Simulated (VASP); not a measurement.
A run of VASP 6.6.1 is set up as follows.

Contents of INCAR:

```
SYSTEM = K
PREC = Accurate ; ENCUT = 500
EDIFF = 1E-7 ; ISMEAR = -1
SIGMA = 0.1 ; LREAL = .FALSE.
LASPH = .TRUE. ; NELM = 120
ALGO = Normal ; ISIF = 3
LWAVE = .FALSE. ; LCHARG = .FALSE.
GGA = PS ; IBRION = 2
NSW = 80 ; EDIFFG = -0.01
GGA_COMPAT = .FALSE. ; NELMIN = 4
```

KPOINTS

```
Automatic mesh
0
G
  8 8 8
  0 0 0
```

File POSCAR:

```
K
1.0
    0.0000000000      3.2915437429      3.2915437429
    3.2915437429      0.0000000000      3.2915437429
    3.2915437429      3.2915437429      0.0000000000
K
1
Direct
    0.0000000000      0.0000000000      0.0000000000
```

Potentials or basis: VASP PAW PBE potentials, release 64 (K_sv).

Launch:

```console
$ cat potpaw_PBE.64/K_sv/POTCAR > POTCAR
$ mpirun -np 1 vasp_std > vasp.out
```

(1) Estimate the band gap on the k mesh.

Results:

(1) zero (an odd number of electrons rules out a gap without spin polarisation).

The PBEsol cell relaxation behind this took 15 s (wall time) on one MPI rank of Intel Xeon 8481C. The host was shared, so the time is rough.
